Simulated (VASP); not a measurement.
# Cd3HgTe4 (P-4m2) in VASP: single point with PBE

Aim: the single point of Cd3HgTe4 with PBE.

All numbers are computed with VASP 6.6.1; they aren't measurements. Logs are shortened: lines on timing, memory, paths and dates and some standing lists are left out, and cuts for length are marked.

### Step 1. The cell of the first run

Symmetry: P-4m2, No. 115, tetragonal system. Conventional cell: a = 4.687 Å, b = 4.687 Å, c = 13.243 Å, α = 90.00°, β = 90.00°, γ = 90.00°. Cd (site symmetry 2mm) has 4 Te at 2.87 Å within 3.8 Å. Cd (site symmetry -4m2) has 4 Te at 2.87 Å within 3.8 Å. Within 3.8 Å of Hg (site symmetry -4m2) lie 4 Te at 2.88 Å. Te (site symmetry 2mm) has 2 Cd at 2.87 Å and 2 Hg at 2.88 Å within 3.8 Å. Te (site symmetry 2mm) has 4 Cd at 2.87 Å within 3.8 Å.

### Step 2. Single point, PBE

Input file INCAR:

```
ALGO = Normal
EDIFF = 1E-6
ENCUT = 520
GGA = PE
ISIF = 2
ISMEAR = 0
LASPH = T
LCHARG = F
LREAL = F
LWAVE = F
NBANDS = 46
NELM = 60
PREC = Accurate
SIGMA = 0.01
```

Input file KPOINTS:

```
k-points
0
Gamma
  8 8 4
```

Input file POSCAR:

```
Cd3HgTe4
1.0
    4.6873537445      0.0000000000      0.0000000000
    0.0000000000      4.6873537445      0.0000000000
    0.0000000000      0.0000000000     13.2426445418
Cd Hg Te
3 1 4
Direct
    0.0000000000      0.0000000000      0.7495205651
    0.0000000000      0.0000000000      0.2504794349
    0.5000000000      0.5000000000      0.5000000000
    0.5000000000      0.5000000000      0.0000000000
    0.5000000000      0.0000000000      0.8739644872
    0.0000000000      0.5000000000      0.1260355128
    0.5000000000      0.0000000000      0.3752774983
    0.0000000000      0.5000000000      0.6247225017
```

Potentials or basis: VASP PAW PBE potentials, release 64 (Cd, Hg, Te).

Run with:

```
> cat potpaw_PBE.64/Cd/POTCAR potpaw_PBE.64/Hg/POTCAR potpaw_PBE.64/Te/POTCAR > POTCAR
> mpirun -np 1 vasp_std > vasp.out
```

OUTCAR:

```text
EDIFF = 1E-6
   ENCUT = 520
   GGA = PE
   ISIF = 2
   ISMEAR = 0
   LASPH = T
   LREAL = F
   NELM = 60
   PREC = Accurate

 ion  position               nearest neighbor table
   1  0.000  0.000  0.750-   5 2.87   5 2.87   8 2.87   8 2.87
   2  0.000  0.000  0.250-   6 2.87   6 2.87   7 2.87   7 2.87
   3  0.500  0.500  0.500-   7 2.87   8 2.87   7 2.87   8 2.87
   4  0.500  0.500  0.000-   5 2.88   6 2.88   5 2.88   6 2.88
   5  0.500  0.000  0.874-   1 2.87   1 2.87   4 2.88   4 2.88
   6  0.000  0.500  0.126-   2 2.87   2 2.87   4 2.88   4 2.88
   7  0.500  0.000  0.375-   3 2.87   3 2.87   2 2.87   2 2.87
   8  0.000  0.500  0.625-   3 2.87   3 2.87   1 2.87   1 2.87

  LATTYP: Found a simple tetragonal cell.
 ALAT       =     4.6873537445
 C/A-ratio  =     2.8251856514

  Lattice vectors:

 A1 = (   4.6873537445,   0.0000000000,   0.0000000000)
 A2 = (   0.0000000000,   4.6873537445,   0.0000000000)
 A3 = (   0.0000000000,   0.0000000000,  13.2426445418)

Analysis of symmetry for initial positions (statically):
=====================================================================
 Subroutine PRICEL returns:
 Original cell was already a primitive cell.

 Routine SETGRP: Setting up the symmetry group for a
 simple tetragonal supercell.

 Subroutine GETGRP returns: Found  8 space group operations
 (whereof  8 operations were pure point group operations)
 out of a pool of 16 trial point group operations.

The static configuration has the point symmetry D_2d.

Analysis of symmetry for dynamics (positions and initial velocities):
=====================================================================
 Subroutine PRICEL returns:
 Original cell was already a primitive cell.

 Routine SETGRP: Setting up the symmetry group for a
 simple tetragonal supercell.

 Subroutine GETGRP returns: Found  8 space group operations
 (whereof  8 operations were pure point group operations)
 out of a pool of 16 trial point group operations.

The dynamic configuration has the point symmetry D_2d.

 Subroutine INISYM returns: Found  8 space group operations
 (whereof  8 operations are pure point group operations),
 and found     1 'primitive' translations

----------------------------------------------------------------------------------------

                                     Primitive cell

  volume of cell :     290.9579

  direct lattice vectors                    reciprocal lattice vectors
     4.687353745  0.000000000  0.000000000     0.213339990  0.000000000  0.000000000
     0.000000000  4.687353745  0.000000000     0.000000000  0.213339990  0.000000000
     0.000000000  0.000000000 13.242644542     0.000000000  0.000000000  0.075513618

  length of vectors
     4.687353745  4.687353745 13.242644542     0.213339990  0.213339990  0.075513618

  position of ions in fractional coordinates (direct lattice)
     0.000000000  0.000000000  0.749520565
     0.000000000  0.000000000  0.250479435
     0.500000000  0.500000000  0.500000000
     0.500000000  0.500000000  0.000000000
     0.500000000  0.000000000  0.873964487
     0.000000000  0.500000000  0.126035513
     0.500000000  0.000000000  0.375277498
     0.000000000  0.500000000  0.624722502

  ion indices of the primitive-cell ions
   primitive index   ion index
                 1           1
                 2           2
                 3           3
                 4           4
                 5           5
                 6           6
                 7           7
                 8           8

----------------------------------------------------------------------------------------

 KPOINTS: k-points

Automatic generation of k-mesh.
 Grid dimensions read from file:
 generate k-points for:    8    8    4

 Generating k-lattice:

  Cartesian coordinates                     Fractional coordinates (reciprocal lattice)
     0.026667499  0.000000000  0.000000000     0.125000000  0.000000000  0.000000000
     0.000000000  0.026667499  0.000000000     0.000000000  0.125000000  0.000000000
     0.000000000  0.000000000  0.018878404     0.000000000  0.000000000  0.250000000

  Length of vectors
     0.026667499  0.026667499  0.018878404

  Shift w.r.t. Gamma in fractional coordinates (k-lattice)
     0.000000000  0.000000000  0.000000000

 Subroutine IBZKPT returns following result:
 ===========================================

 Found     45 irreducible k-points:

 Following reciprocal coordinates:
            Coordinates               Weight
  0.000000  0.000000  0.000000      1.000000
  0.125000  0.000000  0.000000      4.000000
  0.250000  0.000000  0.000000      4.000000
  0.375000  0.000000  0.000000      4.000000
  0.500000  0.000000  0.000000      2.000000
  0.125000  0.125000  0.000000      4.000000
[... 16 lines left out ...]
  0.375000  0.125000  0.250000     16.000000
  0.500000  0.125000  0.250000      8.000000
 [... further k-points ...]
   k-points           NKPTS =     45   k-points in BZ     NKDIM =     45   number of bands    NBANDS=     46
   number of dos      NEDOS =    301   number of ions     NIONS =      8
   total plane-waves  NPLWV = 127008
   dimension x,y,z NGX =    36 NGY =   36 NGZ =   98
   dimension x,y,z NGXF=    72 NGYF=   72 NGZF=  196
   ions per type =               3   1   4
   NGX,Y,Z   is equivalent  to a cutoff of  12.77, 12.77, 12.30 a.u.
   NGXF,Y,Z  is equivalent  to a cutoff of  25.54, 25.54, 24.61 a.u.
 SYSTEM =  unknown system
   PREC   = accura    normal or accurate (medium, high low for compatibility)
   ISTART =      0    job   : 0-new  1-cont  2-samecut
   ICHARG =      2    charge: 1-file 2-atom 10-const
   ISPIN  =      1    spin polarized calculation?
   LNONCOLLINEAR =      F non collinear calculations
   LSORBIT =      F    spin-orbit coupling
   LASPH  =      T    aspherical Exc in radial PAW
   ENCUT  =  520.0 eV  38.22 Ry    6.18 a.u.   8.72  8.72 24.62*2*pi/ulx,y,z
   NELM   =     60;   NELMIN=  2; NELMDL= -5     # of ELM steps
   EDIFF  = 0.1E-05   stopping-criterion for ELM
   LREAL  =      F    real-space projection
   EDIFFG = 0.1E-04   stopping-criterion for IOM
   NSW    =      0    number of steps for IOM
   IBRION =     -1    ionic relax: 0-MD 1-quasi-New 2-CG
   NFREE  =      0    steps in history (QN), initial steepest desc. (CG)
   ISIF   =      2    stress and relaxation
   ISYM   =      2    0-nonsym 1-usesym 2-fastsym
   POTIM  = 0.5000    time-step for ionic-motion
   TEBEG  =    0.0;   TEEND  =   0.0 temperature during run
   PSTRESS=    0.0 pullay stress
   NELECT =      72.0000    total number of electrons
   NUPDOWN=      -1.0000    fix difference up-down
   EMIN   =  10.00;   EMAX   =-10.00  energy-range for DOS
   EFERMI =   0.00;   METHOD = LEGACY
   ISMEAR =     0;   SIGMA  =   0.01  broadening in eV -4-tet -1-fermi 0-gaus
   EFERMI_NEDOS =   21; number of points for ismear=-14 and -15
   IALGO  =     38    algorithm
   IMIX   =      4    mixing-type and parameters
     AMIX     =   0.40;   BMIX     =  1.00
     AMIX_MAG =   1.60;   BMIX_MAG =  1.00
  volume/ion in A,a.u.               =      36.37       245.44
  Fermi-wavevector in a.u.,A,eV,Ry     =   1.027801  1.942262 14.372846  1.056374
  Thomas-Fermi vector in A             =   2.161764
   LORBIT       =      0    0 simple, 1 ext, 2 COOP (PROOUT), +10 PAW based schemes
   GGA     = PE    functional components
   LHFCALC =     F    Hartree Fock is set to
   AEXX    =    0.0000 exact exchange contribution
   IVDW    =     0    specifies the selected vdW correction
   LEPSILON=     F    determine dielectric tensor
   LRPA    =     F    only Hartree local field effects (RPA)
 non-spin polarized calculation
 Gauss-broadening in eV      SIGMA  =   0.01
  energy-cutoff  :      520.00
  volume of cell :      290.96
 maximum number of plane-waves:      7881
 NGX is ok and might be reduce to    36

 number of electron      71.9999991 magnetization

 Free energy of the ion-electron system (eV)
  ---------------------------------------------------
  ext. energy  EPLUGINS =         0.00000000
  ---------------------------------------------------
  free energy    TOTEN  =       -18.07031603 eV

  energy without entropy =      -18.07031603  energy(sigma->0) =      -18.07031603

 E-fermi :   1.9621     XC(G=0):  -8.3216

 val. band max:        1.9201700596   @ k =   0.0000   0.0000   0.0000
 cond. band min:       2.0981500049   @ k =   0.0000   0.0000   0.0000
 fundamental gap:      0.1779799453
 Fermi energy:         1.9620697970

 k-point     1 :       0.0000    0.0000    0.0000
  band No.  band energies     occupation
      1      -9.0880      2.00000
      2      -8.8344      2.00000
      3      -8.8018      2.00000
      4      -8.5797      2.00000
      5      -6.2528      2.00000
      6      -6.2528      2.00000
[... 38 lines left out ...]
     45       6.4794      0.00000
     46       6.4807      0.00000

 k-point     2 :       0.1250    0.0000    0.0000
  band No.  band energies     occupation
      1      -9.0510      2.00000
      2      -8.8150      2.00000
      3      -8.7848      2.00000
      4      -8.5807      2.00000
      5      -6.2492      2.00000
      6      -6.2364      2.00000
[... 38 lines left out ...]
     45       6.5577      0.00000
     46       6.7444      0.00000

 k-point     3 :       0.2500    0.0000    0.0000
  band No.  band energies     occupation
      1      -8.9528      2.00000
      2      -8.7679      2.00000
      3      -8.7437      2.00000
      4      -8.5901      2.00000
      5      -6.2394      2.00000
      6      -6.2265      2.00000
[... 1018 lines left out ...]
     45       7.3617      0.00000
     46       7.4581      0.00000

 k-point    24 :       0.5000    0.1250    0.2500
  band No.  band energies     occupation
      1      -8.7272      2.00000
      2      -8.6787      2.00000
      3      -8.6624      2.00000
      4      -8.6622      2.00000
      5      -6.2078      2.00000
      6      -6.2017      2.00000
[... 38 lines left out ...]
     45       7.2880      0.00000
     46       7.3082      0.00000

 [... further k-points ...]

------------------------ aborting loop because EDIFF is reached ----------------------------------------

  FORCE on cell =-STRESS in cart. coord.  units (eV):
  Direction    XX          YY          ZZ          XY          YZ          ZX
  --------------------------------------------------------------------------------------
  -------------------------------------------------------------------------------------
  Total        0.1683323      0.1683323      0.1598309      0.0000000      0.0000000     -0.0000000
  in kB        0.9269319      0.9269319      0.8801186      0.0000000      0.0000000     -0.0000000
  external PRESSURE =       0.9113274 kB  Pullay stress =       0.0000000 kB

 VOLUME and BASIS-vectors are now :
 -----------------------------------------------------------------------------
  energy-cutoff  :      520.00
  volume of cell :      290.96
      direct lattice vectors                 reciprocal lattice vectors
     4.687353745  0.000000000  0.000000000     0.213339990  0.000000000  0.000000000
     0.000000000  4.687353745  0.000000000     0.000000000  0.213339990  0.000000000
     0.000000000  0.000000000 13.242644542     0.000000000  0.000000000  0.075513618

 POSITION                                       TOTAL-FORCE (eV/Angst)
 -----------------------------------------------------------------------------------
      0.00000      0.00000      9.92563         0.000000      0.000000     -0.001388
      0.00000      0.00000      3.31701         0.000000      0.000000      0.001388
      2.34368      2.34368      6.62132        -0.000000      0.000000      0.000000
      2.34368      2.34368      0.00000        -0.000000      0.000000      0.000000
      2.34368      0.00000     11.57360        -0.000000      0.000000      0.001429
      0.00000      2.34368      1.66904         0.000000     -0.000000     -0.001429
      2.34368      0.00000      4.96967        -0.000000     -0.000000     -0.000776
      0.00000      2.34368      8.27298        -0.000000      0.000000      0.000776
 -----------------------------------------------------------------------------------
    total drift:                                0.000000      0.000000      0.000000

  FREE ENERGIE OF THE ION-ELECTRON SYSTEM (eV)
  ---------------------------------------------------
  free  energy   TOTEN  =       -18.0703160327 eV

  energy  without entropy=      -18.0703160327  energy(sigma->0) =      -18.07031603
```

Run time: 16 min. Hardware: 1 thread of Intel Xeon 8481C, shared host; peak memory 0.7 GiB.

Results:

```
Free energy            : -18.0703 eV
Pressure               : 0.1 GPa
Band gap on the k mesh : 0.18 eV
```

Caveat: spin-orbit coupling is left out, which moves the levels of the heavy elements.
